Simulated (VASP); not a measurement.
# Tb4WO (P6/mmm) in VASP: a series of runs, part 2 of 2

VASP 6.6.1. The steps go on from the part before.

### 3 Relaxation of cell and atoms, PBE

This run uses another cell than the first one, of 24.77 Å³/atom.

INCAR reads:

```
SYSTEM = Tb4WO
PREC = Accurate ; ENCUT = 600
EDIFF = 1E-7 ; ISMEAR = 0
SIGMA = 0.2 ; LREAL = .FALSE.
LASPH = .TRUE. ; NELM = 200
ALGO = Normal ; ISIF = 3
LWAVE = .FALSE. ; LCHARG = .FALSE.
GGA = PE ; IBRION = 2
NSW = 36 ; EDIFFG = -0.08
GGA_COMPAT = .FALSE. ; NELMIN = 4
LMAXMIX = 6
```

KPOINTS reads:

```
Automatic mesh
0
G
  4 4 3
  0 0 0
```

POSCAR reads:

```
Tb4WO
1.0
    5.0486112000      0.0000000000      0.0000000000
   -2.5243056000      4.3722255600      0.0000000000
    0.0000000000      0.0000000000      6.7335811100
Tb W O
4 1 1
Direct
    0.3333333300      0.6666666700      0.2026479500
    0.6666666700      0.3333333300      0.2026479500
    0.6666666700      0.3333333300      0.7973520500
    0.3333333300      0.6666666700      0.7973520500
    0.0000000000      0.0000000000      0.5000000000
    0.0000000000      0.0000000000      0.0000000000
```

Potentials or basis: VASP PAW PBE potentials, release 64 (Tb_3, W_sv, O), 4f in core.

Command:

```console
$ cat potpaw_PBE.64/Tb_3/POTCAR potpaw_PBE.64/W_sv/POTCAR potpaw_PBE.64/O/POTCAR > POTCAR
$ mpirun -np 1 vasp_std > vasp.out
```

OUTCAR:

```text
SYSTEM = Tb4WO
   PREC = Accurate
   ENCUT = 600
   EDIFF = 1E-7
   ISMEAR = 0
   LREAL = .FALSE.
   LASPH = .TRUE.
   NELM = 200
   ISIF = 3
   GGA = PE
   IBRION = 2
   NSW = 36
   EDIFFG = -0.08
   NELMIN = 4

 ion  position               nearest neighbor table
   1  0.333  0.667  0.203-   4 2.73   2 2.91   2 2.91   2 2.91   5 3.54   5 3.54   5 3.54
   2  0.667  0.333  0.203-   3 2.73   1 2.91   1 2.91   1 2.91   5 3.54   5 3.54   5 3.54
   3  0.667  0.333  0.797-   2 2.73   4 2.91   4 2.91   4 2.91   5 3.54   5 3.54   5 3.54
   4  0.333  0.667  0.797-   1 2.73   3 2.91   3 2.91   3 2.91   5 3.54   5 3.54   5 3.54
   5  0.000  0.000  0.500-   1 3.54   2 3.54   3 3.54   4 3.54   2 3.54   3 3.54   1 3.54   4 3.54
                             2 3.54   3 3.54   1 3.54   4 3.54
   6  0.000  0.000  0.000-

  LATTYP: Found a hexagonal cell.
 ALAT       =     5.0486112000
 C/A-ratio  =     1.3337491923

  Lattice vectors:

 A1 = (   5.0486112000,   0.0000000000,   0.0000000000)
 A2 = (  -2.5243056000,   4.3722255600,   0.0000000000)
 A3 = (   0.0000000000,   0.0000000000,   6.7335811100)

Analysis of symmetry for initial positions (statically):
=====================================================================
 Subroutine PRICEL returns:
 Original cell was already a primitive cell.

 Routine SETGRP: Setting up the symmetry group for a
 hexagonal supercell.

 Subroutine GETGRP returns: Found 24 space group operations
 (whereof 24 operations were pure point group operations)
 out of a pool of 24 trial point group operations.

The static configuration has the point symmetry D_6h.

Analysis of symmetry for dynamics (positions and initial velocities):
=====================================================================
 Subroutine PRICEL returns:
 Original cell was already a primitive cell.

 Routine SETGRP: Setting up the symmetry group for a
 hexagonal supercell.

 Subroutine GETGRP returns: Found 24 space group operations
 (whereof 24 operations were pure point group operations)
 out of a pool of 24 trial point group operations.

The dynamic configuration has the point symmetry D_6h.

 Subroutine INISYM returns: Found 24 space group operations
 (whereof 24 operations are pure point group operations),
 and found     1 'primitive' translations

----------------------------------------------------------------------------------------

                                     Primitive cell

  volume of cell :     148.6348

  direct lattice vectors                    reciprocal lattice vectors
     5.048611200  0.000000000  0.000000000     0.198074274  0.114358235  0.000000000
    -2.524305600  4.372225560  0.000000000     0.000000000  0.228716471  0.000000000
     0.000000000  0.000000000  6.733581110     0.000000000  0.000000000  0.148509387

  length of vectors
     5.048611200  5.048611206  6.733581110     0.228716471  0.228716471  0.148509387

  position of ions in fractional coordinates (direct lattice)
     0.333333330  0.666666670  0.202647950
     0.666666670  0.333333330  0.202647950
     0.666666670  0.333333330  0.797352050
     0.333333330  0.666666670  0.797352050
     0.000000000  0.000000000  0.500000000
     0.000000000  0.000000000  0.000000000

  ion indices of the primitive-cell ions
   primitive index   ion index
                 1           1
                 2           2
                 3           3
                 4           4
                 5           5
                 6           6

----------------------------------------------------------------------------------------

 KPOINTS: Automatic mesh

Automatic generation of k-mesh.
 Grid dimensions read from file:
 generate k-points for:    4    4    3

 Generating k-lattice:

  Cartesian coordinates                     Fractional coordinates (reciprocal lattice)
     0.049518569  0.028589559  0.000000000     0.250000000  0.000000000  0.000000000
     0.000000000  0.057179118  0.000000000     0.000000000  0.250000000  0.000000000
     0.000000000  0.000000000  0.049503129     0.000000000  0.000000000  0.333333333

  Length of vectors
     0.057179118  0.057179118  0.049503129

  Shift w.r.t. Gamma in fractional coordinates (k-lattice)
     0.000000000  0.000000000  0.000000000

 Subroutine IBZKPT returns following result:
 ===========================================

 Found      8 irreducible k-points:

 Following reciprocal coordinates:
            Coordinates               Weight
  0.000000  0.000000  0.000000      1.000000
  0.250000  0.000000  0.000000      6.000000
  0.500000  0.000000  0.000000      3.000000
  0.250000  0.250000  0.000000      6.000000
  0.000000  0.000000  0.333333      2.000000
  0.250000  0.000000  0.333333     12.000000
  0.500000  0.000000  0.333333      6.000000
  0.250000  0.250000  0.333333     12.000000
   k-points           NKPTS =      8   k-points in BZ     NKDIM =      8   number of bands    NBANDS=     33
   number of dos      NEDOS =    301   number of ions     NIONS =      6
   total plane-waves  NPLWV =  86400
   dimension x,y,z NGX =    40 NGY =   40 NGZ =   54
   dimension x,y,z NGXF=    80 NGYF=   80 NGZF=  108
   ions per type =               4   1   1
   NGX,Y,Z   is equivalent  to a cutoff of  13.17, 13.17, 13.33 a.u.
   NGXF,Y,Z  is equivalent  to a cutoff of  26.34, 26.34, 26.66 a.u.
 SYSTEM =  Tb4WO
   PREC   = accura    normal or accurate (medium, high low for compatibility)
   ISTART =      0    job   : 0-new  1-cont  2-samecut
   ICHARG =      2    charge: 1-file 2-atom 10-const
   ISPIN  =      1    spin polarized calculation?
   LNONCOLLINEAR =      F non collinear calculations
   LSORBIT =      F    spin-orbit coupling
   LASPH  =      T    aspherical Exc in radial PAW
   ENCUT  =  600.0 eV  44.10 Ry    6.64 a.u.  10.08 10.08 13.45*2*pi/ulx,y,z
   NELM   =    200;   NELMIN=  4; NELMDL= -5     # of ELM steps
   EDIFF  = 0.1E-06   stopping-criterion for ELM
   LREAL  =      F    real-space projection
   EDIFFG = -.8E-01   stopping-criterion for IOM
   NSW    =     36    number of steps for IOM
   IBRION =      2    ionic relax: 0-MD 1-quasi-New 2-CG
   NFREE  =      1    steps in history (QN), initial steepest desc. (CG)
   ISIF   =      3    stress and relaxation
   ISYM   =      2    0-nonsym 1-usesym 2-fastsym
   POTIM  = 0.5000    time-step for ionic-motion
   TEBEG  =    0.0;   TEEND  =   0.0 temperature during run
   PSTRESS=    0.0 pullay stress
   NELECT =      56.0000    total number of electrons
   NUPDOWN=      -1.0000    fix difference up-down
   EMIN   =  10.00;   EMAX   =-10.00  energy-range for DOS
   EFERMI =   0.00;   METHOD = LEGACY
   ISMEAR =     0;   SIGMA  =   0.20  broadening in eV -4-tet -1-fermi 0-gaus
   EFERMI_NEDOS =   21; number of points for ismear=-14 and -15
   IALGO  =     38    algorithm
   IMIX   =      4    mixing-type and parameters
     AMIX     =   0.40;   BMIX     =  1.00
     AMIX_MAG =   1.60;   BMIX_MAG =  1.00
  volume/ion in A,a.u.               =      24.77       167.17
  Fermi-wavevector in a.u.,A,eV,Ry     =   1.182399  2.234410 19.021855  1.398067
  Thomas-Fermi vector in A             =   2.318654
   LORBIT       =      0    0 simple, 1 ext, 2 COOP (PROOUT), +10 PAW based schemes
   GGA     = PE    functional components
   LHFCALC =     F    Hartree Fock is set to
   AEXX    =    0.0000 exact exchange contribution
   IVDW    =     0    specifies the selected vdW correction
   LEPSILON=     F    determine dielectric tensor
   LRPA    =     F    only Hartree local field effects (RPA)
 conjugate gradient relaxation of ions
 non-spin polarized calculation
 Gauss-broadening in eV      SIGMA  =   0.20
  energy-cutoff  :      600.00
  volume of cell :      148.63
 maximum number of plane-waves:      4990
   NGX = 21   NGY = 21   NGZ = 27

--------------------------------------- Ionic step        1  -------------------------------------------

 number of electron      55.9999998 magnetization

 Free energy of the ion-electron system (eV)
  ---------------------------------------------------
  ext. energy  EPLUGINS =         0.00000000
  ---------------------------------------------------
  free energy    TOTEN  =       -29.45819843 eV

  energy without entropy =      -29.28011396  energy(sigma->0) =      -29.36915620

------------------------ aborting loop because EDIFF is reached ----------------------------------------

  FORCE on cell =-STRESS in cart. coord.  units (eV):
  Direction    XX          YY          ZZ          XY          YZ          ZX
  --------------------------------------------------------------------------------------
  -------------------------------------------------------------------------------------
  Total       -3.6361740     -3.6361740     -5.2996135      0.0000000      0.0000000      0.0000000
  in kB      -39.1953600    -39.1953601    -57.1260508      0.0000000      0.0000000      0.0000000
  external PRESSURE =     -45.1722570 kB  Pullay stress =       0.0000000 kB
[... 305 lines left out ...]
  energy  without entropy=      -32.1596401110  energy(sigma->0) =      -32.23655164

--------------------------------------- Ionic step        9  -------------------------------------------

 number of electron      56.0000004 magnetization

 Free energy of the ion-electron system (eV)
  ---------------------------------------------------
  ext. energy  EPLUGINS =         0.00000000
  ---------------------------------------------------
  free energy    TOTEN  =       -32.31697068 eV

  energy without entropy =      -32.16024391  energy(sigma->0) =      -32.23860729

 E-fermi :   4.4218     XC(G=0): -10.8436

 val. band max:        4.3597438571   @ k =   0.2500   0.2500   0.3333
 cond. band min:       4.4294279157   @ k =   0.2500   0.2500   0.0000
 fundamental gap:      0.0696840586
 Fermi energy:         4.4217601137

 k-point     1 :       0.0000    0.0000    0.0000
  band No.  band energies     occupation
      1     -69.0077      2.00000
      2     -33.2916      2.00000
      3     -33.0873      2.00000
      4     -33.0873      2.00000
      5     -18.8155      2.00000
      6     -18.8155      2.00000
[... 310 lines left out ...]
  FREE ENERGIE OF THE ION-ELECTRON SYSTEM (eV)
  ---------------------------------------------------
  free  energy   TOTEN  =       -32.3169706788 eV

  energy  without entropy=      -32.1602439098  energy(sigma->0) =      -32.23860729

 reached required accuracy - stopping structural energy minimisation
```

It took 4.3 min on 1 thread of Intel Xeon 6975P-C (Granite Rapids), shared host; peak memory 0.32 GiB.

Results:

```yaml
Free_energy: -32.3170 eV
Relaxed_volume: 22.54 Å³/atom
Relaxed_cell: a = 4.980 Å, b = 4.980 Å, c = 6.296 Å, α = 90.00°, β = 90.00°, γ = 120.00°
Space_group_after_relaxing_to_0.1_Å: P6/mmm (No. 191)
Energy_gained_by_relaxing: 476.5 meV/atom
Ionic_steps: 9
Pressure_after_relaxing: -0.1 GPa
Largest_force_after_relaxing: 0.065 eV/Å
Band_gap_on_the_k_mesh: zero (bands 28 and 29 overlap by 0.74 eV)
```

Forces in eV/Å, atoms in the order of the input:
```
Tb   0.000  0.000  0.065
Tb   0.000  0.000  0.065
Tb   0.000  0.000 -0.065
Tb   0.000  0.000 -0.065
W    0.000  0.000  0.000
O    0.000  0.000  0.000
```

Stress tensor (GPa, compression positive):
```
-0.45  0.00  0.00
 0.00 -0.45  0.00
 0.00  0.00  0.45
```

Step by step:
| step | energy change (eV) | largest force (eV/Å) | pressure (GPa) | volume (Å³) |
| --- | --- | --- | --- | --- |
| 1 | 0.0000 | 2.9621 | -4.52 | 148.63 |
| 2 | -1.7500 | 2.1140 | -1.07 | 134.10 |
| 3 | -2.2321 | 0.0404 | 11.93 | 116.73 |
| 4 | -2.3778 | 1.1431 | 5.57 | 123.18 |
| 5 | -2.3918 | 0.9208 | 6.94 | 121.62 |
| 6 | -2.8147 | 0.3787 | 0.88 | 134.11 |
| 7 | -2.8312 | 0.1866 | 1.67 | 131.94 |
| 8 | -2.8553 | 0.1524 | -0.76 | 136.44 |
| 9 | -2.8588 | 0.0652 | -0.15 | 135.24 |

Final structure:
```xyz
6
Lattice="4.9803 0.0000 0.0000 -2.4902 4.3131 0.0000 0.0000 0.0000 6.2960" Properties=species:S:1:pos:R:3 pbc="T T T"
Tb    0.0000    2.8754    1.6270
Tb    2.4902    1.4377    1.6270
Tb    2.4902    1.4377    4.6691
Tb    0.0000    2.8754    4.6691
W     0.0000    0.0000    3.1480
O     0.0000    0.0000    0.0000
```

Caveat: spin-orbit coupling is left out, which moves the levels of the heavy elements; the 4f electrons are frozen in the core, so they carry no moment and show no levels; the run has no spin polarisation; the relaxation stopped at a loose force limit of 0.08 eV/Å, so its end isn't a converged minimum. Spin polarisation is off, so any magnetic state and its effect on volume and gap are missing.

The gap in the log of VASP goes by the Fermi energy; the results here count the filled bands.